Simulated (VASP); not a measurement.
# CuI (F-43m) in VASP: a series of runs

The runs below take CuI through relaxation of the atoms, single point, with r2SCAN.

Everything below comes from runs of VASP 6.6.1. Logs are shortened: lines on timing, memory, paths and dates and some standing lists are left out, and cuts for length are marked.

## (1) The cell of the first run

The structure is cubic, space group F-43m (No. 216). The conventional cell has a = 6.139 Å, b = 6.139 Å, c = 6.139 Å, α = 90.00°, β = 90.00°, γ = 90.00°. Cu (site symmetry -43m) has 4 I at 2.66 Å within 3.5 Å. Within 3.5 Å of I (site symmetry -43m) lie 4 Cu at 2.66 Å.

## (2) Relaxation of the atoms, r2SCAN

Input file POSCAR:

```
CuI
1.0
    0.0000000000      3.0697453100      3.0697453100
    3.0697453100      0.0000000000      3.0697453100
    3.0697453100      3.0697453100      0.0000000000
Cu I
1 1
Direct
    0.2500000000      0.2500000000      0.2500000000
    0.0000000000      0.0000000000      0.0000000000
```

Input file INCAR.step1:

```
PREC     = Accurate       # precision mode
ENCUT    = 520            # plane-wave cutoff, eV
ISMEAR   = -1             # smearing method
SIGMA    = 0.02           # smearing width, eV
LREAL    = False          # projectors in reciprocal space
LASPH    = True           # aspherical terms in the spheres
NELM     = 80             # most SCF steps
GGA      = PE             # functional
ALGO     = Normal         # electronic algorithm
EDIFF    = 1E-4           # SCF threshold, eV
LWAVE    = True           # write WAVECAR
LCHARG   = False          # write CHGCAR
```

Input file INCAR.step2:

```
PREC     = Accurate       # precision mode
ENCUT    = 520            # plane-wave cutoff, eV
EDIFF    = 1E-6           # SCF threshold, eV
ISMEAR   = -1             # smearing method
SIGMA    = 0.02           # smearing width, eV
LREAL    = False          # projectors in reciprocal space
LASPH    = True           # aspherical terms in the spheres
NELM     = 80             # most SCF steps
ALGO     = Normal         # electronic algorithm
ISIF     = 2              # what is computed and relaxed
LWAVE    = False          # write WAVECAR
LCHARG   = False          # write CHGCAR
METAGGA  = R2SCAN         # meta-GGA
LMIXTAU  = True         
IBRION   = 2              # ionic algorithm
NSW      = 50             # ionic steps
EDIFFG   = -0.01          # ionic threshold
ISTART   = 1
```

Input file KPOINTS:

```
regular mesh
0
Gamma
  8 8 8
```

Potentials or basis: VASP PAW PBE potentials, release 64 (Cu, I).

On the command line:

```console
$ cat potpaw_PBE.64/Cu/POTCAR potpaw_PBE.64/I/POTCAR > POTCAR
$ cp INCAR.step1 INCAR
$ mpirun -np 1 vasp_std > vasp.out
$ cp INCAR.step2 INCAR
$ mpirun -np 1 vasp_std > vasp.out
```

OUTCAR:

```text
PREC = Accurate
   ENCUT = 520
   EDIFF = 1E-6
   ISMEAR = -1
   LREAL = False
   LASPH = True
   NELM = 80
   ISIF = 2
   METAGGA = R2SCAN
   IBRION = 2
   NSW = 50
   EDIFFG = -0.01
   ISTART = 1

 ion  position               nearest neighbor table
   1  0.250  0.250  0.250-   2 2.66   2 2.66   2 2.66   2 2.66
   2  0.000  0.000  0.000-   1 2.66   1 2.66   1 2.66   1 2.66

  LATTYP: Found a face centered cubic cell.
 ALAT       =     6.1394906200

  Lattice vectors:

 A1 = (   0.0000000000,   3.0697453100,   3.0697453100)
 A2 = (   3.0697453100,   0.0000000000,   3.0697453100)
 A3 = (   3.0697453100,   3.0697453100,   0.0000000000)

Analysis of symmetry for initial positions (statically):
=====================================================================
 Subroutine PRICEL returns:
 Original cell was already a primitive cell.

 Routine SETGRP: Setting up the symmetry group for a
 face centered cubic supercell.

 Subroutine GETGRP returns: Found 24 space group operations
 (whereof 24 operations were pure point group operations)
 out of a pool of 48 trial point group operations.

The static configuration has the point symmetry T_d .

Analysis of symmetry for dynamics (positions and initial velocities):
=====================================================================
 Subroutine PRICEL returns:
 Original cell was already a primitive cell.

 Routine SETGRP: Setting up the symmetry group for a
 face centered cubic supercell.

 Subroutine GETGRP returns: Found 24 space group operations
 (whereof 24 operations were pure point group operations)
 out of a pool of 48 trial point group operations.

The dynamic configuration has the point symmetry T_d .

 Subroutine INISYM returns: Found 24 space group operations
 (whereof 24 operations are pure point group operations),
 and found     1 'primitive' translations

----------------------------------------------------------------------------------------

                                     Primitive cell

  volume of cell :      57.8545

  direct lattice vectors                    reciprocal lattice vectors
     0.000000000  3.069745310  3.069745310    -0.162879962  0.162879962  0.162879962
     3.069745310  0.000000000  3.069745310     0.162879962 -0.162879962  0.162879962
     3.069745310  3.069745310  0.000000000     0.162879962  0.162879962 -0.162879962

  length of vectors
     4.341275450  4.341275450  4.341275450     0.282116370  0.282116370  0.282116370

  position of ions in fractional coordinates (direct lattice)
[... 91 lines left out ...]
   NUPDOWN=      -1.0000    fix difference up-down
   EMIN   =  10.00;   EMAX   =-10.00  energy-range for DOS
   EFERMI =   0.00;   METHOD = LEGACY
   ISMEAR =    -1;   SIGMA  =   0.02  broadening in eV -4-tet -1-fermi 0-gaus
   EFERMI_NEDOS =   21; number of points for ismear=-14 and -15
   IALGO  =     38    algorithm
   IMIX   =      4    mixing-type and parameters
     AMIX     =   0.40;   BMIX     =  1.00
     AMIX_MAG =   1.60;   BMIX_MAG =  1.00
  volume/ion in A,a.u.               =      28.93       195.21
  Fermi-wavevector in a.u.,A,eV,Ry     =   1.109311  2.096294 16.742934  1.230571
  Thomas-Fermi vector in A             =   2.245849
   LORBIT       =      0    0 simple, 1 ext, 2 COOP (PROOUT), +10 PAW based schemes
   METAGGA = R2SCAN    functional components
   LHFCALC =     F    Hartree Fock is set to
   AEXX    =    0.0000 exact exchange contribution
   IVDW    =     0    specifies the selected vdW correction
   LEPSILON=     F    determine dielectric tensor
   LRPA    =     F    only Hartree local field effects (RPA)
 conjugate gradient relaxation of ions
 non-spin polarized calculation
  energy-cutoff  :      520.00
  volume of cell :       57.85
 maximum number of plane-waves:      1588
   NGX = 17   NGY = 17   NGZ = 17

 number of electron      17.9999995 magnetization

 Free energy of the ion-electron system (eV)
  ---------------------------------------------------
  ext. energy  EPLUGINS =         0.00000000
  ---------------------------------------------------
  free energy    TOTEN  =       -35.77243730 eV

  energy without entropy =      -35.77243730  energy(sigma->0) =      -35.77243730

 E-fermi :   4.3192     XC(G=0):  -9.2656

 val. band max:        3.8604219578   @ k =   0.0000   0.0000   0.0000
 cond. band min:       5.3694607133   @ k =   0.0000   0.0000   0.0000
 fundamental gap:      1.5090387556
 Fermi energy:         4.3192244049

 k-point     1 :       0.0000    0.0000    0.0000
  band No.  band energies     occupation
      1     -10.4661      2.00000
      2       0.2264      2.00000
      3       0.2265      2.00000
      4       0.2265      2.00000
      5       2.1780      2.00000
      6       2.1780      2.00000
      7       3.8604      2.00000
      8       3.8604      2.00000
      9       3.8604      2.00000
     10       5.3695      0.00000
     11       9.1468      0.00000
     12       9.1470      0.00000
     13       9.1470      0.00000
[... 354 lines left out ...]
  band No.  band energies     occupation
      1      -9.8531      2.00000
      2      -1.4408      2.00000
      3      -0.3259      2.00000
      4       0.1732      2.00000
      5       2.1104      2.00000
      6       2.1873      2.00000
      7       2.2922      2.00000
      8       2.6850      2.00000
      9       2.9486      2.00000
     10       7.6587      0.00000
     11       8.8329      0.00000
     12      10.4006      0.00000
     13      11.5543      0.00000

 [... further k-points ...]

------------------------ aborting loop because EDIFF is reached ----------------------------------------

  FORCE on cell =-STRESS in cart. coord.  units (eV):
  Direction    XX          YY          ZZ          XY          YZ          ZX
  --------------------------------------------------------------------------------------
  -------------------------------------------------------------------------------------
  Total       -0.8094751     -0.8094751     -0.8094751     -0.0000000     -0.0000000     -0.0000000
  in kB      -22.4169763    -22.4169763    -22.4169763     -0.0000000     -0.0000000     -0.0000000
  external PRESSURE =     -22.4169763 kB  Pullay stress =       0.0000000 kB

 VOLUME and BASIS-vectors are now :
 -----------------------------------------------------------------------------
  energy-cutoff  :      520.00
  volume of cell :       57.85
      direct lattice vectors                 reciprocal lattice vectors
     0.000000000  3.069745310  3.069745310    -0.162879962  0.162879962  0.162879962
     3.069745310  0.000000000  3.069745310     0.162879962 -0.162879962  0.162879962
     3.069745310  3.069745310  0.000000000     0.162879962  0.162879962 -0.162879962

 POSITION                                       TOTAL-FORCE (eV/Angst)
 -----------------------------------------------------------------------------------
      1.53487      1.53487      1.53487         0.000000      0.000000      0.000000
      0.00000      0.00000      0.00000        -0.000000     -0.000000     -0.000000
 -----------------------------------------------------------------------------------
    total drift:                               -0.000007     -0.000007     -0.000007

  FREE ENERGIE OF THE ION-ELECTRON SYSTEM (eV)
  ---------------------------------------------------
  free  energy   TOTEN  =       -35.7724373003 eV

  energy  without entropy=      -35.7724373003  energy(sigma->0) =      -35.77243730

 reached required accuracy - stopping structural energy minimisation
```

OSZICAR.step1:

```text
N       E                     dE             d eps       ncg     rms          rms(c)
DAV:   1     0.996991353548E+02    0.99699E+02   -0.75146E+03   754   0.142E+03
DAV:   2     0.176948643564E+01   -0.97930E+02   -0.91201E+02   764   0.262E+02
DAV:   3    -0.550406530551E+01   -0.72736E+01   -0.71504E+01  1040   0.787E+01
DAV:   4    -0.574232218733E+01   -0.23826E+00   -0.23803E+00   805   0.131E+01
DAV:   5    -0.575334996722E+01   -0.11028E-01   -0.11027E-01  1124   0.325E+00    0.498E+00
DAV:   6    -0.568204945289E+01    0.71301E-01   -0.31658E+00   829   0.501E+01    0.317E+00
DAV:   7    -0.555701734704E+01    0.12503E+00   -0.71196E-01   824   0.297E+01    0.157E+00
DAV:   8    -0.555965171158E+01   -0.26344E-02   -0.44112E-02  1095   0.333E+00    0.470E-01
DAV:   9    -0.555716711515E+01    0.24846E-02   -0.12017E-02   957   0.340E+00    0.158E-01
DAV:  10    -0.555734620771E+01   -0.17909E-03   -0.69812E-04   889   0.200E-01    0.467E-02
DAV:  11    -0.555735267433E+01   -0.64666E-05   -0.31034E-04   924   0.538E-01
   1 F= -.55573527E+01 E0= -.55573527E+01  d E =-.101052E-11
```

It took 55 s on 1 thread of Intel Xeon Platinum 8259CL at 2.50GHz (Skylake/Cascade Lake), shared host; peak memory 0.2 GiB.

Results:

```yaml
Free_energy: -35.7724 eV
Pressure_after_relaxing: -2.2 GPa
Band_gap_on_the_k_mesh: 1.51 eV
```

Final structure:
```yaml
crystal:
  lattice:
    - [0.00000, 3.06975, 3.06975]
    - [3.06975, 0.00000, 3.06975]
    - [3.06975, 3.06975, 0.00000]
  atoms:
    - { symbol: Cu, position: [0.25000, 0.25000, 0.25000] }
    - { symbol: I, position: [0.00000, 0.00000, 0.00000] }
```

Levels at points of the mesh, in eV from the valence-band top:
| k point | band 6 | band 7 | band 8 | band 9 | band 10 | band 11 | band 12 | band 13 |
| --- | --- | --- | --- | --- | --- | --- | --- | --- |
| (0.00, 0.00, 0.00) | -1.68 | 0.00 | 0.00 | 0.00 | 1.51 | 5.29 | 5.29 | 5.29 |
| (0.50, 0.00, 0.00) | -1.66 | -1.62 | -0.65 | -0.65 | 2.52 | 5.77 | 5.77 | 7.63 |
| (0.50, 0.50, 0.00) | -1.61 | -1.60 | -1.37 | -1.37 | 3.01 | 3.20 | 9.51 | 10.21 |

Caveat: the relaxation stopped at its first step, so nothing moved; the PAW data sets were made with another functional, which shifts forces and pressure a little; spin-orbit coupling is left out, which moves the levels of the heavy elements. r2SCAN opens gaps a little over a GGA but as a rule still falls short of measured ones.

## (3) Single point, r2SCAN

This run uses another cell than the first one, of 27.29 Å³/atom.

Input file POSCAR:

```
CuI
1.0
    0.0000000000      3.0106970401      3.0106970401
    3.0106970401      0.0000000000      3.0106970401
    3.0106970401      3.0106970401      0.0000000000
Cu I
1 1
Direct
    0.2500000000      0.2500000000      0.2500000000
    0.0000000000      0.0000000000      0.0000000000
```

INCAR.step1: that of step 2 with these lines changed.

```diff
@@ -7,2 +7,3 @@
 NELM     = 80             # most SCF steps
+NBANDS   = 16             # bands
 GGA      = PE             # functional
```

INCAR.step2: that of step 2 with these lines changed.

```diff
@@ -14,5 +14,3 @@
 LMIXTAU  = True         
-IBRION   = 2              # ionic algorithm
-NSW      = 50             # ionic steps
-EDIFFG   = -0.01          # ionic threshold
+NBANDS   = 16             # bands
 ISTART   = 1
```

Input file KPOINTS:

```
Automatic mesh
0
Gamma
  8 8 8
```

Potentials or basis: VASP PAW PBE potentials, release 64 (Cu, I).

On the command line:

```console
$ cat potpaw_PBE.64/Cu/POTCAR potpaw_PBE.64/I/POTCAR > POTCAR
$ cp INCAR.step1 INCAR
$ mpirun -np 1 vasp_std > vasp.out
$ cp INCAR.step2 INCAR
$ mpirun -np 1 vasp_std > vasp.out
```

OUTCAR:

```text
PREC = Accurate
   ENCUT = 520
   EDIFF = 1E-6
   ISMEAR = -1
   LREAL = False
   LASPH = True
   NELM = 80
   ISIF = 2
   METAGGA = R2SCAN
   ISTART = 1

 ion  position               nearest neighbor table
   1  0.250  0.250  0.250-   2 2.61   2 2.61   2 2.61   2 2.61
   2  0.000  0.000  0.000-   1 2.61   1 2.61   1 2.61   1 2.61

  LATTYP: Found a face centered cubic cell.
 ALAT       =     6.0213940802

  Lattice vectors:

 A1 = (   0.0000000000,   3.0106970401,   3.0106970401)
 A2 = (   3.0106970401,   0.0000000000,   3.0106970401)
 A3 = (   3.0106970401,   3.0106970401,   0.0000000000)

Analysis of symmetry for initial positions (statically):
=====================================================================
 Subroutine PRICEL returns:
 Original cell was already a primitive cell.

 Routine SETGRP: Setting up the symmetry group for a
 face centered cubic supercell.

 Subroutine GETGRP returns: Found 24 space group operations
 (whereof 24 operations were pure point group operations)
[... 159 lines left out ...]
  free energy    TOTEN  =       -35.79547997 eV

  energy without entropy =      -35.79547997  energy(sigma->0) =      -35.79547997

 E-fermi :   4.8852     XC(G=0):  -9.5519

 val. band max:        4.4845376953   @ k =   0.0000   0.0000   0.0000
 cond. band min:       6.1601477118   @ k =   0.0000   0.0000   0.0000
 fundamental gap:      1.6756100165
 Fermi energy:         4.8851839585

 k-point     1 :       0.0000    0.0000    0.0000
  band No.  band energies     occupation
      1     -10.1531      2.00000
      2       0.5894      2.00000
      3       0.5894      2.00000
      4       0.5894      2.00000
      5       2.5630      2.00000
      6       2.5630      2.00000
[... 433 lines left out ...]
      3       0.0196      2.00000
      4       0.5553      2.00000
      5       2.4865      2.00000
      6       2.5725      2.00000
[... 8 lines left out ...]
     15      15.7650      0.00000
     16      16.4559      0.00000

 [... further k-points ...]

------------------------ aborting loop because EDIFF is reached ----------------------------------------

  FORCE on cell =-STRESS in cart. coord.  units (eV):
  Direction    XX          YY          ZZ          XY          YZ          ZX
  --------------------------------------------------------------------------------------
  -------------------------------------------------------------------------------------
  Total       -0.0028314     -0.0028314     -0.0028314      0.0000000     -0.0000000      0.0000000
  in kB       -0.0831154     -0.0831154     -0.0831154      0.0000000     -0.0000000      0.0000000
  external PRESSURE =      -0.0831154 kB  Pullay stress =       0.0000000 kB

 VOLUME and BASIS-vectors are now :
 -----------------------------------------------------------------------------
  energy-cutoff  :      520.00
  volume of cell :       54.58
      direct lattice vectors                 reciprocal lattice vectors
     0.000000000  3.010697040  3.010697040    -0.166074498  0.166074498  0.166074498
     3.010697040  0.000000000  3.010697040     0.166074498 -0.166074498  0.166074498
     3.010697040  3.010697040  0.000000000     0.166074498  0.166074498 -0.166074498

 POSITION                                       TOTAL-FORCE (eV/Angst)
 -----------------------------------------------------------------------------------
      1.50535      1.50535      1.50535         0.000000      0.000000      0.000000
      0.00000      0.00000      0.00000        -0.000000     -0.000000     -0.000000
 -----------------------------------------------------------------------------------
    total drift:                               -0.000010     -0.000010     -0.000010

  FREE ENERGIE OF THE ION-ELECTRON SYSTEM (eV)
  ---------------------------------------------------
  free  energy   TOTEN  =       -35.7954799680 eV

  energy  without entropy=      -35.7954799680  energy(sigma->0) =      -35.79547997
```

OUTCAR.step1:

```text
PREC = Accurate
   ENCUT = 520
   ISMEAR = -1
   LREAL = False
   LASPH = True
[... 676 lines left out ...]
      1.50535      1.50535      1.50535        -0.000000      0.000000     -0.000000
      0.00000      0.00000      0.00000         0.000000     -0.000000      0.000000
 -----------------------------------------------------------------------------------
    total drift:                               -0.000000     -0.000000     -0.000000

  FREE ENERGIE OF THE ION-ELECTRON SYSTEM (eV)
  ---------------------------------------------------
  free  energy   TOTEN  =        -5.5561961322 eV

  energy  without entropy=       -5.5561961322  energy(sigma->0) =       -5.55619613
```

OSZICAR.step1:

```text
N       E                     dE             d eps       ncg     rms          rms(c)
DAV:   1     0.954510285876E+02    0.95451E+02   -0.75754E+03   928   0.122E+03
DAV:   2     0.328148021619E+00   -0.95123E+02   -0.86686E+02   976   0.228E+02
DAV:   3    -0.561760329928E+01   -0.59458E+01   -0.58606E+01  1296   0.601E+01
DAV:   4    -0.577691283409E+01   -0.15931E+00   -0.15924E+00  1088   0.949E+00
DAV:   5    -0.578590497098E+01   -0.89921E-02   -0.89919E-02  1456   0.250E+00    0.546E+00
DAV:   6    -0.570803253657E+01    0.77872E-01   -0.27706E+00   952   0.452E+01    0.349E+00
DAV:   7    -0.555719115364E+01    0.15084E+00   -0.66766E-01   976   0.271E+01    0.172E+00
DAV:   8    -0.555828479534E+01   -0.10936E-02   -0.34716E-02  1472   0.255E+00    0.458E-01
DAV:   9    -0.555601273369E+01    0.22721E-02   -0.84543E-03  1168   0.272E+00    0.140E-01
DAV:  10    -0.555619302356E+01   -0.18029E-03   -0.59395E-04  1144   0.155E-01    0.393E-02
DAV:  11    -0.555619613225E+01   -0.31087E-05   -0.14809E-04   952   0.365E-01
   1 F= -.55561961E+01 E0= -.55561961E+01  d E =-.395822E-11
```

It took 84 s on 1 thread of Intel Xeon 8481C, shared host; peak memory 0.2 GiB.

What came out:

- Free energy: -35.7955 eV
- Pressure: 0.0 GPa
- Band gap on the k mesh: 1.68 eV

Levels at points of the mesh, in eV from the valence-band top:
| k point | band 5 | band 6 | band 7 | band 8 | band 9 | band 10 | band 11 | band 12 | band 13 | band 14 |
| --- | --- | --- | --- | --- | --- | --- | --- | --- | --- | --- |
| (0.00, 0.00, 0.00) | -1.92 | -1.92 | 0.00 | 0.00 | 0.00 | 1.68 | 5.22 | 5.22 | 5.22 | 8.69 |
| (0.50, 0.00, 0.00) | -1.89 | -1.89 | -1.85 | -0.75 | -0.75 | 2.57 | 5.73 | 5.73 | 7.76 | 9.77 |
| (0.50, 0.50, 0.00) | -1.96 | -1.84 | -1.83 | -1.57 | -1.57 | 2.90 | 3.17 | 9.95 | 10.52 | 10.52 |

Caveat: the PAW data sets were made with another functional, which shifts forces and pressure a little; spin-orbit coupling is left out, which moves the levels of the heavy elements.

(Part 1 of 2 ends here.)
